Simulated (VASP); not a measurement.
# AlB3P4 (I-43m) in VASP: single point with PBE

Aim: the single point of AlB3P4 with PBE.

Program: VASP 6.6.1. These are calculated values, not measurements. Logs are shortened: lines on timing, memory, paths and dates and some standing lists are left out, and cuts for length are marked.

### Step 1. The cell of the first run

Symmetry: I-43m, No. 217, cubic system. Conventional cell: a = 5.710 Å, b = 5.710 Å, c = 5.710 Å, α = 90.00°, β = 90.00°, γ = 90.00°. Al (site symmetry -43m) has 8 P at 2.35 to 2.59 Å and 6 B at 2.86 Å within 3.1 Å. Within 3.2 Å of B (site symmetry -42m) lie 8 P at 2.44 to 2.52 Å and 2 Al at 2.86 Å and 4 B at 2.86 Å. P (site symmetry 3m) has 2 Al at 2.35 to 2.59 Å and 6 B at 2.44 to 2.52 Å and 6 P at 2.86 Å within 3.1 Å.

The cell was generated, and may not be a known phase.

### Step 2. Single point, PBE

File INCAR:

```
ALGO = Normal ; EDIFF = 1E-6
ENCUT = 500 ; GGA = PE
GGA_COMPAT = F ; ISIF = 2
ISMEAR = 0 ; LASPH = T
LCHARG = F ; LREAL = F
LWAVE = F ; NBANDS = 26
NELM = 120 ; PREC = Accurate
SIGMA = 0.2
```

File KPOINTS:

```
k-points
0
Gamma
  4 4 4
```

File POSCAR:

```
AlB3P4
1.0
   -2.8550667227      2.8550667227      2.8550667227
    2.8550667227     -2.8550667227      2.8550667227
    2.8550667227      2.8550667227     -2.8550667227
Al B P
1 3 4
Direct
    0.0000000000      0.0000000000      0.0000000000
    0.5000000000      0.5000000000      0.0000000000
    0.5000000000      0.0000000000      0.5000000000
    0.0000000000      0.5000000000      0.5000000000
    0.5242170671      0.5242170671      0.5242170671
    0.4757829329      0.0000000000      0.0000000000
    0.0000000000      0.4757829329      0.0000000000
    0.0000000000      0.0000000000      0.4757829329
```

Potentials or basis: VASP PAW PBE potentials, release 64 (Al, B, P).

Launch:

```console
cat potpaw_PBE.64/Al/POTCAR potpaw_PBE.64/B/POTCAR potpaw_PBE.64/P/POTCAR > POTCAR
mpirun -np 1 vasp_std > vasp.out
```

OUTCAR:

```text
EDIFF = 1E-6
   ENCUT = 500
   GGA = PE
   ISIF = 2
   ISMEAR = 0
   LASPH = T
   LREAL = F
   NELM = 120
   PREC = Accurate

 ion  position               nearest neighbor table
   1  0.000  0.000  0.000-   5 2.35   6 2.35   7 2.35   8 2.35   5 2.59   8 2.59   7 2.59   6 2.59

   2  0.500  0.500  0.000-   5 2.44   8 2.44   6 2.44   7 2.44   5 2.52   6 2.52   7 2.52   8 2.52

   3  0.500  0.000  0.500-   5 2.44   7 2.44   6 2.44   8 2.44   8 2.52   6 2.52   5 2.52   7 2.52

   4  0.000  0.500  0.500-   5 2.44   6 2.44   7 2.44   8 2.44   8 2.52   5 2.52   7 2.52   6 2.52

   5  0.524  0.524  0.524-   1 2.35   2 2.44   3 2.44   4 2.44   2 2.52   3 2.52   4 2.52   1 2.59
                             7 2.86   6 2.86   8 2.86   7 2.86   8 2.86   6 2.86
   6  0.476  0.000  0.000-   1 2.35   2 2.44   3 2.44   4 2.44   3 2.52   2 2.52   4 2.52   1 2.59
                             5 2.86   7 2.86   8 2.86   8 2.86   7 2.86   5 2.86
   7  0.000  0.476  0.000-   1 2.35   2 2.44   4 2.44   3 2.44   4 2.52   2 2.52   3 2.52   1 2.59
                             5 2.86   5 2.86   8 2.86   6 2.86   6 2.86   8 2.86
   8  0.000  0.000  0.476-   1 2.35   3 2.44   4 2.44   2 2.44   4 2.52   3 2.52   2 2.52   1 2.59
                             5 2.86   5 2.86   7 2.86   6 2.86   6 2.86   7 2.86

  LATTYP: Found a body centered cubic cell.
 ALAT       =     5.7101334454

  Lattice vectors:

 A1 = (  -2.8550667227,   2.8550667227,   2.8550667227)
 A2 = (   2.8550667227,  -2.8550667227,   2.8550667227)
 A3 = (   2.8550667227,   2.8550667227,  -2.8550667227)

Analysis of symmetry for initial positions (statically):
=====================================================================
 Subroutine PRICEL returns:
 Original cell was already a primitive cell.

 Routine SETGRP: Setting up the symmetry group for a
 body centered cubic supercell.

 Subroutine GETGRP returns: Found 24 space group operations
 (whereof 24 operations were pure point group operations)
 out of a pool of 48 trial point group operations.

The static configuration has the point symmetry T_d .

Analysis of symmetry for dynamics (positions and initial velocities):
=====================================================================
 Subroutine PRICEL returns:
 Original cell was already a primitive cell.

 Routine SETGRP: Setting up the symmetry group for a
 body centered cubic supercell.

 Subroutine GETGRP returns: Found 24 space group operations
 (whereof 24 operations were pure point group operations)
 out of a pool of 48 trial point group operations.

The dynamic configuration has the point symmetry T_d .

 Subroutine INISYM returns: Found 24 space group operations
 (whereof 24 operations are pure point group operations),
 and found     1 'primitive' translations

----------------------------------------------------------------------------------------

                                     Primitive cell

  volume of cell :      93.0912

  direct lattice vectors                    reciprocal lattice vectors
    -2.855066723  2.855066723  2.855066723     0.000000000  0.175127256  0.175127256
     2.855066723 -2.855066723  2.855066723     0.175127256  0.000000000  0.175127256
     2.855066723  2.855066723 -2.855066723     0.175127256  0.175127256  0.000000000

  length of vectors
     4.945120623  4.945120623  4.945120623     0.247667340  0.247667340  0.247667340

  position of ions in fractional coordinates (direct lattice)
     0.000000000  0.000000000  0.000000000
     0.500000000  0.500000000  0.000000000
     0.500000000  0.000000000  0.500000000
     0.000000000  0.500000000  0.500000000
     0.524217067  0.524217067  0.524217067
     0.475782933  0.000000000  0.000000000
     0.000000000  0.475782933  0.000000000
     0.000000000  0.000000000  0.475782933

  ion indices of the primitive-cell ions
   primitive index   ion index
                 1           1
                 2           2
                 3           3
                 4           4
                 5           5
                 6           6
                 7           7
                 8           8

----------------------------------------------------------------------------------------

 KPOINTS: k-points

Automatic generation of k-mesh.
 Grid dimensions read from file:
 generate k-points for:    4    4    4

 Generating k-lattice:

  Cartesian coordinates                     Fractional coordinates (reciprocal lattice)
     0.000000000  0.043781814  0.043781814     0.250000000  0.000000000  0.000000000
     0.043781814  0.000000000  0.043781814     0.000000000  0.250000000  0.000000000
     0.043781814  0.043781814  0.000000000     0.000000000  0.000000000  0.250000000

  Length of vectors
     0.061916835  0.061916835  0.061916835

  Shift w.r.t. Gamma in fractional coordinates (k-lattice)
     0.000000000  0.000000000  0.000000000

 Subroutine IBZKPT returns following result:
 ===========================================

 Found      8 irreducible k-points:

 Following reciprocal coordinates:
            Coordinates               Weight
  0.000000  0.000000  0.000000      1.000000
  0.250000  0.000000  0.000000     12.000000
  0.500000  0.000000  0.000000      6.000000
  0.250000  0.250000  0.000000     24.000000
  0.250000  0.250000  0.250000      2.000000
 -0.250000  0.250000  0.250000      6.000000
  0.500000  0.500000  0.250000     12.000000
  0.500000  0.500000  0.500000      1.000000
   k-points           NKPTS =      8   k-points in BZ     NKDIM =      8   number of bands    NBANDS=     26
   number of dos      NEDOS =    301   number of ions     NIONS =      8
   total plane-waves  NPLWV =  46656
   dimension x,y,z NGX =    36 NGY =   36 NGZ =   36
   dimension x,y,z NGXF=    72 NGYF=   72 NGZF=   72
   ions per type =               1   3   4
   NGX,Y,Z   is equivalent  to a cutoff of  12.10, 12.10, 12.10 a.u.
   NGXF,Y,Z  is equivalent  to a cutoff of  24.21, 24.21, 24.21 a.u.
 SYSTEM =  unknown system
   PREC   = accura    normal or accurate (medium, high low for compatibility)
   ISTART =      0    job   : 0-new  1-cont  2-samecut
   ICHARG =      2    charge: 1-file 2-atom 10-const
   ISPIN  =      1    spin polarized calculation?
   LNONCOLLINEAR =      F non collinear calculations
   LSORBIT =      F    spin-orbit coupling
   LASPH  =      T    aspherical Exc in radial PAW
   ENCUT  =  500.0 eV  36.75 Ry    6.06 a.u.   9.02  9.02  9.02*2*pi/ulx,y,z
   NELM   =    120;   NELMIN=  2; NELMDL= -5     # of ELM steps
   EDIFF  = 0.1E-05   stopping-criterion for ELM
   LREAL  =      F    real-space projection
   EDIFFG = 0.1E-04   stopping-criterion for IOM
   NSW    =      0    number of steps for IOM
   IBRION =     -1    ionic relax: 0-MD 1-quasi-New 2-CG
   NFREE  =      0    steps in history (QN), initial steepest desc. (CG)
   ISIF   =      2    stress and relaxation
   ISYM   =      2    0-nonsym 1-usesym 2-fastsym
   POTIM  = 0.5000    time-step for ionic-motion
   TEBEG  =    0.0;   TEEND  =   0.0 temperature during run
   PSTRESS=    0.0 pullay stress
   NELECT =      32.0000    total number of electrons
   NUPDOWN=      -1.0000    fix difference up-down
   EMIN   =  10.00;   EMAX   =-10.00  energy-range for DOS
   EFERMI =   0.00;   METHOD = LEGACY
   ISMEAR =     0;   SIGMA  =   0.20  broadening in eV -4-tet -1-fermi 0-gaus
   EFERMI_NEDOS =   21; number of points for ismear=-14 and -15
   IALGO  =     38    algorithm
   IMIX   =      4    mixing-type and parameters
     AMIX     =   0.40;   BMIX     =  1.00
     AMIX_MAG =   1.60;   BMIX_MAG =  1.00
  volume/ion in A,a.u.               =      11.64        78.53
  Fermi-wavevector in a.u.,A,eV,Ry     =   1.146802  2.167142 17.893778  1.315156
  Thomas-Fermi vector in A             =   2.283485
   LORBIT       =      0    0 simple, 1 ext, 2 COOP (PROOUT), +10 PAW based schemes
   GGA     = PE    functional components
   LHFCALC =     F    Hartree Fock is set to
   AEXX    =    0.0000 exact exchange contribution
   IVDW    =     0    specifies the selected vdW correction
   LEPSILON=     F    determine dielectric tensor
   LRPA    =     F    only Hartree local field effects (RPA)
 non-spin polarized calculation
 Gauss-broadening in eV      SIGMA  =   0.20
  energy-cutoff  :      500.00
  volume of cell :       93.09
 maximum number of plane-waves:      2382
   NGX = 19   NGY = 19   NGZ = 19

 number of electron      31.9999999 magnetization

 Free energy of the ion-electron system (eV)
  ---------------------------------------------------
  ext. energy  EPLUGINS =         0.00000000
  ---------------------------------------------------
  free energy    TOTEN  =       -35.78494946 eV

  energy without entropy =      -35.66528709  energy(sigma->0) =      -35.72511828

 E-fermi :   9.1841     XC(G=0): -11.5937

 val. band max:        9.1830882148   @ k =   0.5000   0.5000   0.2500
 cond. band min:       9.3638104284   @ k =  -0.2500   0.2500   0.2500
 fundamental gap:      0.1807222137
 Fermi energy:         9.1841215951

 k-point     1 :       0.0000    0.0000    0.0000
  band No.  band energies     occupation
      1      -6.6255      2.00000
      2      -0.2780      2.00000
      3      -0.2780      2.00000
      4      -0.2780      2.00000
      5       1.9821      2.00000
      6       1.9821      2.00000
[... 18 lines left out ...]
     25      14.3830      0.00000
     26      16.4365      0.00000

 k-point     2 :       0.2500    0.0000    0.0000
  band No.  band energies     occupation
      1      -6.1127      2.00000
      2      -2.2274      2.00000
      3      -1.0265      2.00000
      4      -0.9743      2.00000
      5       1.1948      2.00000
      6       1.3409      2.00000
[... 18 lines left out ...]
     25      15.0734      0.00000
[... 144 lines left out ...]
     25      13.7267      0.00000
     26      14.4616      0.00000

 k-point     8 :       0.5000    0.5000    0.5000
  band No.  band energies     occupation
      1      -3.4457      2.00000
      2      -3.4457      2.00000
      3      -3.4457      2.00000
      4      -1.1680      2.00000
      5      -1.1155      2.00000
      6      -1.1155      2.00000
[... 18 lines left out ...]
     25      12.5271      0.00000
     26      12.5271      0.00000

------------------------ aborting loop because EDIFF is reached ----------------------------------------

  FORCE on cell =-STRESS in cart. coord.  units (eV):
  Direction    XX          YY          ZZ          XY          YZ          ZX
  --------------------------------------------------------------------------------------
  -------------------------------------------------------------------------------------
  Total       -0.0756739     -0.0756739     -0.0756739     -0.0000000     -0.0000000     -0.0000000
  in kB       -1.3024098     -1.3024098     -1.3024098     -0.0000000     -0.0000000     -0.0000000
  external PRESSURE =      -1.3024098 kB  Pullay stress =       0.0000000 kB

 VOLUME and BASIS-vectors are now :
 -----------------------------------------------------------------------------
  energy-cutoff  :      500.00
  volume of cell :       93.09
      direct lattice vectors                 reciprocal lattice vectors
    -2.855066723  2.855066723  2.855066723     0.000000000  0.175127256  0.175127256
     2.855066723 -2.855066723  2.855066723     0.175127256  0.000000000  0.175127256
     2.855066723  2.855066723 -2.855066723     0.175127256  0.175127256  0.000000000

 POSITION                                       TOTAL-FORCE (eV/Angst)
 -----------------------------------------------------------------------------------
      0.00000      0.00000      0.00000        -0.000000      0.000000     -0.000000
      0.00000      0.00000      2.85507        -0.000000      0.000000     -0.000000
      0.00000      2.85507      0.00000        -0.000000     -0.000000     -0.000000
      2.85507      0.00000      0.00000        -0.000000      0.000000     -0.000000
      1.49667      1.49667      1.49667        -0.021501     -0.021501     -0.021501
     -1.35839      1.35839      1.35839        -0.021501      0.021501      0.021501
      1.35839     -1.35839      1.35839         0.021501     -0.021501      0.021501
      1.35839      1.35839     -1.35839         0.021501      0.021501     -0.021501
 -----------------------------------------------------------------------------------
    total drift:                               -0.000001     -0.000001     -0.000002

  FREE ENERGIE OF THE ION-ELECTRON SYSTEM (eV)
  ---------------------------------------------------
  free  energy   TOTEN  =       -35.7849494629 eV

  energy  without entropy=      -35.6652870950  energy(sigma->0) =      -35.72511828
```

Wall time 38 s (1 thread of AMD EPYC, shared host); peak memory 0.17 GiB.

What came out:

```yaml
Free_energy: -35.7849 eV
Pressure: -0.1 GPa
Largest_force: 0.037 eV/Å
Band_gap_on_the_k_mesh: zero (bands 16 and 17 overlap by 2.36 eV)
```

Forces on the atoms (eV/Å):
```
Al   0.000  0.000  0.000
B    0.000  0.000  0.000
B    0.000  0.000  0.000
B    0.000  0.000  0.000
P   -0.022 -0.022 -0.022
P   -0.022  0.022  0.022
P    0.022 -0.022  0.022
P    0.022  0.022 -0.022
```

Levels at points of the mesh, in eV from the Fermi level:
```csv
k point,band 13,band 14,band 15,band 16,band 17,band 18,band 19,band 20
"(0.00, 0.00, 0.00)",-4.37,-0.86,-0.86,-0.86,1.42,3.59,3.59,4.43
"(0.50, 0.00, 0.00)",-2.04,-1.46,-0.87,-0.56,-0.04,-0.01,0.99,1.28
"(0.50, 0.50, 0.50)",-2.27,-1.22,2.24,2.24,2.24,2.39,2.39,2.39
```

Caveat: the k points lie up to 0.39 Å⁻¹ apart, too coarse for converged energies and pressures of a metal.

The gap in the log of VASP goes by the Fermi energy; the results here count the filled bands.